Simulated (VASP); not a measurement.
Input of a VASP 6.6.1 run:

INCAR

```
SYSTEM = TiSi
PREC = Accurate
ENCUT = 500
EDIFF = 1E-6
ISMEAR = -1
SIGMA = 0.05
LREAL = .False.
LASPH = .True.
NELM = 120
ALGO = Normal
ISIF = 2
LWAVE = .False.
LCHARG = .False.
GGA = PE
NBANDS = 15
GGA_COMPAT = .False.
```

File KPOINTS:

```
regular mesh
0
Gamma
  14 14 14
  0 0 0
```

Contents of POSCAR:

```
TiSi
1.0
    3.0067581775      0.0000000000      0.0000000000
    0.0000000000      3.0067581775      0.0000000000
    0.0000000000      0.0000000000      3.0067581775
Ti Si
1 1
Direct
    0.0000000000      0.0000000000      0.0000000000
    0.5000000000      0.5000000000      0.5000000000
```

Potentials or basis: VASP PAW PBE potentials, release 64 (Ti_sv, Si).

The run is started by

```bash
$ cat potpaw_PBE.64/Ti_sv/POTCAR potpaw_PBE.64/Si/POTCAR > POTCAR
$ mpirun -np 1 vasp_std > vasp.out
```

Question: Estimate the pressure.

Answer: 16.0 GPa.

Question: What does it give for the band gap on the k mesh?

Answer: Zero (bands 8 and 9 overlap by 2.69 eV).

Caveat: the cell stands under pressure.

Run time: the PBE single point behind this (2 atoms in its input) needed 29 s of wall time on one MPI rank of Intel Xeon 8481C. The host was shared, so the time is rough.
